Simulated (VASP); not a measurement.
A run of VASP 6.6.1:

INCAR

```
PREC = Accurate
ENCUT = 500
EDIFF = 1E-6
ISMEAR = 0
SIGMA = 0.01
LREAL = F
LASPH = T
NELM = 120
ALGO = Normal
ISIF = 2
LWAVE = F
LCHARG = T
GGA = PS
LELF = T
LVHAR = T
NBANDS = 16
GGA_COMPAT = F
```

File KPOINTS:

```
Automatic mesh
0
Gamma
  4 4 4
```

The input POSCAR:

```
GaP
1.0
    0.0213802779      2.7136230507      2.6922427728
    2.7136230507      0.0213802779      2.6922427728
    2.7350033286      2.7350033286      0.0000000000
Ga P
1 1
Direct
    0.0011923178      0.0011923178     -0.0011923178
    0.2488076822      0.2488076822      0.2511923178
```

Potentials or basis: VASP PAW PBE potentials, release 64 (Ga_d, P).

Command:

```console
$ cat potpaw_PBE.64/Ga_d/POTCAR potpaw_PBE.64/P/POTCAR > POTCAR
$ mpirun -np 1 vasp_std > vasp.out
```

Hardware: 1 thread of Intel Xeon 8259CL, with other jobs on the host.

**Question.** How long does it take, and how much memory?

**Answer.** It took 21 s on 1 thread of Intel Xeon 8259CL, with other jobs on the host, peak memory 0.15 GiB. Counts: scf iterations 12, k points 18.
